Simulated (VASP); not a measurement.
# SiGe3Pt (P-6m2) in VASP: notebook

Runs on SiGe3Pt. Level: PBE. Tasks: relaxation of cell and atoms, single point.

Program: VASP 6.6.1. These are calculated values, not measurements. Logs are shortened: lines on timing, memory, paths and dates and some standing lists are left out, and cuts for length are marked.

### Step 1. The cell of the first run

The structure is hexagonal, space group P-6m2 (No. 187). Conventional cell: a = 4.270 Å, b = 4.270 Å, c = 5.124 Å, α = 90.00°, β = 90.00°, γ = 120.00°. Within 3.4 Å of Si (site symmetry -6m2) lie 8 Ge at 2.56 to 2.78 Å. Ge (site symmetry 3m) has 5 Ge at 2.55 to 2.78 Å and 3 Pt at 2.78 Å and 3 Si at 2.78 Å within 3.4 Å. Within 3.3 Å of Ge (site symmetry -6m2) lie 3 Pt at 2.47 Å and 2 Si at 2.56 Å and 6 Ge at 2.78 Å. Within 3.3 Å of Pt (site symmetry -6m2) lie 9 Ge at 2.47 to 2.78 Å.

The cell was generated, and may not be a known phase.

### Step 2. Relaxation of cell and atoms, PBE

INCAR reads:

```
ALGO = Normal
EDIFF = 1E-7
EDIFFG = -0.08
ENCUT = 500
GGA = PE
GGA_COMPAT = False
IBRION = 2
ISIF = 3
ISMEAR = 0
LASPH = True
LCHARG = False
LREAL = False
LWAVE = False
NELM = 120
NELMIN = 4
NSW = 36
PREC = Accurate
SIGMA = 0.2
```

KPOINTS reads:

```
k-points
0
Gamma
  4 4 3
```

POSCAR reads:

```
SiGe3Pt
1.0
    4.2696397600      0.0000000000      0.0000000000
   -2.1348198800      3.6976165000      0.0000000000
    0.0000000000      0.0000000000      5.1244275600
Si Ge Pt
1 3 1
Direct
    0.0000000000      0.0000000000      0.5000000000
    0.6666666700      0.3333333300      0.2489190000
    0.6666666700      0.3333333300      0.7510810000
    0.0000000000      0.0000000000      0.0000000000
    0.3333333300      0.6666666700      0.0000000000
```

Potentials or basis: VASP PAW PBE potentials, release 64 (Si, Ge_d, Pt).

Command:

```sh
$ cat potpaw_PBE.64/Si/POTCAR potpaw_PBE.64/Ge_d/POTCAR potpaw_PBE.64/Pt/POTCAR > POTCAR
$ mpirun -np 1 vasp_std > vasp.out
```

OUTCAR:

```text
EDIFF = 1E-7
   EDIFFG = -0.08
   ENCUT = 500
   GGA = PE
   IBRION = 2
   ISIF = 3
   ISMEAR = 0
   LASPH = True
   LREAL = False
   NELM = 120
   NELMIN = 4
   NSW = 36
   PREC = Accurate

 ion  position               nearest neighbor table
   1  0.000  0.000  0.500-   4 2.56   4 2.56   2 2.78   3 2.78   2 2.78   3 2.78   2 2.78   3 2.78

   2  0.667  0.333  0.249-   3 2.55   3 2.57   4 2.78   5 2.78   5 2.78   4 2.78   4 2.78   5 2.78
                             1 2.78   1 2.78   1 2.78
   3  0.667  0.333  0.751-   2 2.55   2 2.57   4 2.78   5 2.78   5 2.78   4 2.78   4 2.78   5 2.78
                             1 2.78   1 2.78   1 2.78
   4  0.000  0.000  0.000-   5 2.47   5 2.47   5 2.47   1 2.56   1 2.56   3 2.78   2 2.78   3 2.78
                             2 2.78   3 2.78   2 2.78
   5  0.333  0.667  0.000-   4 2.47   4 2.47   4 2.47   2 2.78   3 2.78   2 2.78   3 2.78   2 2.78
                             3 2.78

  LATTYP: Found a hexagonal cell.
 ALAT       =     4.2696397600
 C/A-ratio  =     1.2002013865

  Lattice vectors:

 A1 = (   4.2696397600,   0.0000000000,   0.0000000000)
 A2 = (  -2.1348198800,   3.6976165000,   0.0000000000)
 A3 = (   0.0000000000,   0.0000000000,   5.1244275600)

Analysis of symmetry for initial positions (statically):
=====================================================================
 Subroutine PRICEL returns:
 Original cell was already a primitive cell.

 Routine SETGRP: Setting up the symmetry group for a
 hexagonal supercell.

 Subroutine GETGRP returns: Found 12 space group operations
 (whereof 12 operations were pure point group operations)
 out of a pool of 24 trial point group operations.

The static configuration has the point symmetry D_3h.

Analysis of symmetry for dynamics (positions and initial velocities):
=====================================================================
 Subroutine PRICEL returns:
 Original cell was already a primitive cell.

 Routine SETGRP: Setting up the symmetry group for a
 hexagonal supercell.

 Subroutine GETGRP returns: Found 12 space group operations
 (whereof 12 operations were pure point group operations)
 out of a pool of 24 trial point group operations.

The dynamic configuration has the point symmetry D_3h.

 Subroutine INISYM returns: Found 12 space group operations
 (whereof 12 operations are pure point group operations),
 and found     1 'primitive' translations

----------------------------------------------------------------------------------------

                                     Primitive cell

  volume of cell :      80.9019

  direct lattice vectors                    reciprocal lattice vectors
     4.269639760  0.000000000  0.000000000     0.234211797  0.135222244  0.000000000
    -2.134819880  3.697616500  0.000000000     0.000000000  0.270444488  0.000000000
     0.000000000  0.000000000  5.124427560     0.000000000  0.000000000  0.195143748

  length of vectors
     4.269639760  4.269639762  5.124427560     0.270444488  0.270444488  0.195143748

  position of ions in fractional coordinates (direct lattice)
     0.000000000  0.000000000  0.500000000
     0.666666670  0.333333330  0.248919000
     0.666666670  0.333333330  0.751081000
     0.000000000  0.000000000  0.000000000
     0.333333330  0.666666670  0.000000000

  ion indices of the primitive-cell ions
   primitive index   ion index
                 1           1
                 2           2
                 3           3
                 4           4
                 5           5

----------------------------------------------------------------------------------------

 KPOINTS: k-points

Automatic generation of k-mesh.
 Grid dimensions read from file:
 generate k-points for:    4    4    3

 Generating k-lattice:

  Cartesian coordinates                     Fractional coordinates (reciprocal lattice)
     0.058552949  0.033805561  0.000000000     0.250000000  0.000000000  0.000000000
     0.000000000  0.067611122  0.000000000     0.000000000  0.250000000  0.000000000
     0.000000000  0.000000000  0.065047916     0.000000000  0.000000000  0.333333333

  Length of vectors
     0.067611122  0.067611122  0.065047916

  Shift w.r.t. Gamma in fractional coordinates (k-lattice)
     0.000000000  0.000000000  0.000000000

 Subroutine IBZKPT returns following result:
 ===========================================

 Found      8 irreducible k-points:

 Following reciprocal coordinates:
            Coordinates               Weight
  0.000000  0.000000  0.000000      1.000000
  0.250000 -0.000000  0.000000      6.000000
  0.500000 -0.000000  0.000000      3.000000
  0.250000  0.250000  0.000000      6.000000
  0.000000  0.000000  0.333333      2.000000
  0.250000 -0.000000  0.333333     12.000000
  0.500000 -0.000000  0.333333      6.000000
  0.250000  0.250000  0.333333     12.000000
   k-points           NKPTS =      8   k-points in BZ     NKDIM =      8   number of bands    NBANDS=     33
   number of dos      NEDOS =    301   number of ions     NIONS =      5
   total plane-waves  NPLWV =  40960
   dimension x,y,z NGX =    32 NGY =   32 NGZ =   40
   dimension x,y,z NGXF=    64 NGYF=   64 NGZF=   80
   ions per type =               1   3   1
   NGX,Y,Z   is equivalent  to a cutoff of  12.46, 12.46, 12.98 a.u.
   NGXF,Y,Z  is equivalent  to a cutoff of  24.92, 24.92, 25.95 a.u.
 SYSTEM =  unknown system
   PREC   = accura    normal or accurate (medium, high low for compatibility)
   ISTART =      0    job   : 0-new  1-cont  2-samecut
   ICHARG =      2    charge: 1-file 2-atom 10-const
   ISPIN  =      1    spin polarized calculation?
   LNONCOLLINEAR =      F non collinear calculations
   LSORBIT =      F    spin-orbit coupling
   LASPH  =      T    aspherical Exc in radial PAW
   ENCUT  =  500.0 eV  36.75 Ry    6.06 a.u.   7.78  7.78  9.34*2*pi/ulx,y,z
   NELM   =    120;   NELMIN=  4; NELMDL= -5     # of ELM steps
   EDIFF  = 0.1E-06   stopping-criterion for ELM
   LREAL  =      F    real-space projection
   EDIFFG = -.8E-01   stopping-criterion for IOM
   NSW    =     36    number of steps for IOM
   IBRION =      2    ionic relax: 0-MD 1-quasi-New 2-CG
   NFREE  =      1    steps in history (QN), initial steepest desc. (CG)
   ISIF   =      3    stress and relaxation
   ISYM   =      2    0-nonsym 1-usesym 2-fastsym
   POTIM  = 0.5000    time-step for ionic-motion
   TEBEG  =    0.0;   TEEND  =   0.0 temperature during run
   PSTRESS=    0.0 pullay stress
   NELECT =      56.0000    total number of electrons
   NUPDOWN=      -1.0000    fix difference up-down
   EMIN   =  10.00;   EMAX   =-10.00  energy-range for DOS
   EFERMI =   0.00;   METHOD = LEGACY
   ISMEAR =     0;   SIGMA  =   0.20  broadening in eV -4-tet -1-fermi 0-gaus
   EFERMI_NEDOS =   21; number of points for ismear=-14 and -15
   IALGO  =     38    algorithm
   IMIX   =      4    mixing-type and parameters
     AMIX     =   0.40;   BMIX     =  1.00
     AMIX_MAG =   1.60;   BMIX_MAG =  1.00
  volume/ion in A,a.u.               =      16.18       109.19
  Fermi-wavevector in a.u.,A,eV,Ry     =   1.448165  2.736635 28.533888  2.097182
  Thomas-Fermi vector in A             =   2.566037
   LORBIT       =      0    0 simple, 1 ext, 2 COOP (PROOUT), +10 PAW based schemes
   GGA     = PE    functional components
   LHFCALC =     F    Hartree Fock is set to
   AEXX    =    0.0000 exact exchange contribution
   IVDW    =     0    specifies the selected vdW correction
   LEPSILON=     F    determine dielectric tensor
   LRPA    =     F    only Hartree local field effects (RPA)
 conjugate gradient relaxation of ions
 non-spin polarized calculation
 Gauss-broadening in eV      SIGMA  =   0.20
  energy-cutoff  :      500.00
  volume of cell :       80.90
 maximum number of plane-waves:      2077
 NGX is ok and might be reduce to    32

--------------------------------------- Ionic step        1  -------------------------------------------

 number of electron      56.0000001 magnetization

 Free energy of the ion-electron system (eV)
  ---------------------------------------------------
  ext. energy  EPLUGINS =         0.00000000
  ---------------------------------------------------
  free energy    TOTEN  =       -22.81759852 eV

  energy without entropy =      -22.77098506  energy(sigma->0) =      -22.79429179

------------------------ aborting loop because EDIFF is reached ----------------------------------------

  FORCE on cell =-STRESS in cart. coord.  units (eV):
  Direction    XX          YY          ZZ          XY          YZ          ZX
  --------------------------------------------------------------------------------------
  -------------------------------------------------------------------------------------
  Total        8.5269486      8.5269486     14.0681628      0.0000000      0.0000000      0.0000000
  in kB      168.8673822    168.8673824    278.6053864      0.0000000      0.0000000      0.0000000
  external PRESSURE =     205.4467170 kB  Pullay stress =       0.0000000 kB
[... 297 lines left out ...]
  energy  without entropy=      -23.8683246203  energy(sigma->0) =      -23.89367594

--------------------------------------- Ionic step        9  -------------------------------------------

 number of electron      55.9999990 magnetization

 Free energy of the ion-electron system (eV)
  ---------------------------------------------------
  ext. energy  EPLUGINS =         0.00000000
  ---------------------------------------------------
  free energy    TOTEN  =       -23.92076290 eV

  energy without entropy =      -23.87043482  energy(sigma->0) =      -23.89559886

 E-fermi :   6.8433     XC(G=0): -11.0060

 val. band max:        6.7944592461   @ k =   0.5000  -0.0000   0.0000
 cond. band min:       6.8830035222   @ k =   0.2500   0.2500   0.0000
 fundamental gap:      0.0885442761
 Fermi energy:         6.8432596380

 k-point     1 :       0.0000    0.0000    0.0000
  band No.  band energies     occupation
      1     -17.9714      2.00000
      2     -17.9228      2.00000
      3     -17.9228      2.00000
      4     -17.8946      2.00000
      5     -17.8946      2.00000
      6     -17.8657      2.00000
[... 309 lines left out ...]
  FREE ENERGIE OF THE ION-ELECTRON SYSTEM (eV)
  ---------------------------------------------------
  free  energy   TOTEN  =       -23.9207628994 eV

  energy  without entropy=      -23.8704348185  energy(sigma->0) =      -23.89559886

 reached required accuracy - stopping structural energy minimisation
```

Wall time 3.1 min (1 thread of Intel Xeon (Emerald Rapids), shared host); peak memory 0.21 GiB.

Results:

```yaml
Free_energy: -23.9208 eV
Relaxed_volume: 19.13 Å³/atom
Relaxed_cell: a = 4.334 Å, b = 4.334 Å, c = 5.881 Å, α = 90.00°, β = 90.00°, γ = 120.00°
Space_group_after_relaxing_to_0.1_Å: P-6m2 (No. 187)
Energy_gained_by_relaxing: 220.6 meV/atom
Ionic_steps: 9
Pressure_after_relaxing: -0.1 GPa
Largest_force_after_relaxing: 0.019 eV/Å
Band_gap_on_the_k_mesh: zero (bands 28 and 29 overlap by 0.72 eV)
```

Forces on the atoms (eV/Å):
```
Si   0.000  0.000  0.000
Ge   0.000  0.000  0.019
Ge   0.000  0.000 -0.019
Ge   0.000  0.000  0.000
Pt   0.000  0.000  0.000
```

The path:
| step | energy change (eV) | largest force (eV/Å) | pressure (GPa) | volume (Å³) |
| --- | --- | --- | --- | --- |
| 1 | 0.0000 | 1.6321 | 20.54 | 80.90 |
| 2 | -0.6303 | 0.0662 | -8.50 | 107.62 |
| 3 | -0.9469 | 0.3257 | -1.27 | 96.06 |
| 4 | -1.0655 | 0.2368 | -0.31 | 95.44 |
| 5 | -1.0940 | 0.2419 | 0.53 | 94.90 |
| 6 | -1.0950 | 0.2497 | 0.78 | 94.76 |
| 7 | -1.1014 | 0.1000 | -0.43 | 96.05 |
| 8 | -1.1014 | 0.1044 | -0.40 | 96.02 |
| 9 | -1.1032 | 0.0190 | -0.09 | 95.65 |

Final structure:
```yaml
crystal:
  lattice:
    - [4.33366, 0.00000, 0.00000]
    - [-2.16683, 3.75306, 0.00000]
    - [0.00000, 0.00000, 5.88119]
  atoms:
    - { symbol: Si, position: [0.00000, 0.00000, 0.50000] }
    - { symbol: Ge, position: [0.66667, 0.33333, 0.26912] }
    - { symbol: Ge, position: [0.66667, 0.33333, 0.73088] }
    - { symbol: Ge, position: [0.00000, 0.00000, 0.00000] }
    - { symbol: Pt, position: [0.33333, 0.66667, 0.00000] }
```

Caveat: the k points lie up to 0.42 Å⁻¹ apart in the final cell, too coarse for converged energies and pressures of a metal; the volume moved by over 15 % at a fixed basis, so the end points are rough; spin-orbit coupling is left out, which moves the levels of the heavy elements.

(Part 1 of 2 ends here.)

The gap in the log of VASP goes by the Fermi energy; the results here count the filled bands.